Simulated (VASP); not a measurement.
Ge2Sb2Te5:

```xyz
54
Lattice="0.0055 -0.0090 -12.0524 -8.9948 8.9796 0.0109 5.9886 8.9680 -3.0091" Properties=species:S:1:pos:R:3 pbc="T T T"
Te   -0.0013    5.8514  -12.0079
Te    3.0609    9.0029  -12.0037
Te    0.0118    3.0255   -9.1533
Te    2.9553    5.9407   -9.0658
Te   -0.0829   -0.1091   -6.0748
Te   -3.0535    9.0011  -12.0224
Te    0.0305   12.0080  -12.0698
Te   -3.0347    6.0445   -9.0576
Te   -0.0939    9.0259   -8.9869
Te   -3.1165    2.9573   -6.1279
Te   -0.0759    6.0515   -6.1126
Te    2.8744    8.9080   -6.0878
Te    0.0437    2.9396   -3.0354
Te    3.1303    5.8950   -3.0288
Te    0.1458    0.6130   -0.0739
Te   -5.9084   11.8575  -12.0970
Te   -2.8941   14.8510  -12.1212
Te   -5.8214    8.9516   -9.0992
Te   -2.9529   11.7555   -9.1043
Te   -5.9252    5.7629   -5.9984
Te   -2.9754    8.9909   -6.1087
Te   -0.1224   11.9455   -6.0194
Te   -3.0540    6.0184   -3.0436
Te    0.0537    9.0478   -3.0753
Te   -3.0227    3.0711    0.0154
Te   -5.9136   11.8465   -6.0813
Te   -2.9677   14.7921   -5.9161
Te   -6.0200    8.8954   -2.9499
Te   -3.0055   12.0969   -3.0504
Te   -5.9846    5.9964    0.0119
Ge    2.7316    9.0480   -8.9836
Ge   -5.9152   11.9331   -2.9101
Ge   -3.0552    6.1710   -5.9678
Ge   -0.1346    9.0904   -5.9475
Ge   -5.7373   11.8023   -9.0037
Ge   -5.9855    5.8949   -2.8442
Ge    0.0670   12.0405   -2.8779
Ge   -3.1558    6.1642  -11.9411
Ge   -2.9874    3.2338   -9.0288
Ge   -0.2483    6.2276   -8.9977
Ge   -6.0074    8.8463  -11.9194
Ge   -3.0145   12.0059  -12.0798
Sb   -0.0515    2.9648   -6.1027
Sb    2.9841    5.7447   -6.0467
Sb   -9.0609    8.7228   -2.9695
Sb   -3.1946    3.0578   -3.0468
Sb    0.1036    5.9103   -2.8515
Sb    3.1671    9.1320   -2.9263
Sb    3.1052    5.8963  -12.0299
Sb    0.2273    0.1157   -9.1395
Sb   -3.0162   14.6186   -9.1048
Sb   -6.0817    8.5855   -5.9486
Sb   -2.9684    9.2566   -3.0548
Sb   -0.0216    9.0759  -11.9665
```

Base run:

* Program: VASP 6.6.1
* Functional: PBE
* Dispersion: D3(BJ)
* Potentials or basis: VASP PAW PBE potentials, release 64 (Te, Ge_d, Sb)
* Cutoff: 520 eV
* k mesh: 2 × 2 × 2
* Occupations: gaussian, width 0.03 eV
* Spin: no spin polarisation

Its results: band gap on the k mesh 0.12 eV (least direct gap 0.20 eV); pressure 0.0 GPa; largest force 0.030 eV/Å.

Task: The run is repeated on the same cell with these changes: dispersion from D3(BJ) to none; further incar settings from LREAL = Auto; ALGO = Normal; EDIFF = 1e-06; NBANDS = 237 to LREAL = Auto; ALGO = Normal; EDIFF = 1e-07; NBANDS = 237. What comes out?

Result: Band gap on the k mesh 0.12 eV (least direct gap 0.20 eV); pressure 2.2 GPa; largest force 0.056 eV/Å.

Caveats: spin-orbit coupling is left out, which moves the levels of the heavy elements.

A k mesh can miss the band edges.

Wall times with 54 atoms in the input: PBE single point, 7.1 min; PBE+D3(BJ) single point, 7.4 min. They ran on one NVIDIA H100 GPU, with one MPI rank of AMD EPYC 7R13 (Zen 3). Launch command: `mpirun -np 1 vasp_std > vasp.out`. The times give a sense of scale, and aren't a controlled comparison. The hosts and some GPUs were shared with other jobs, which can slow a run.
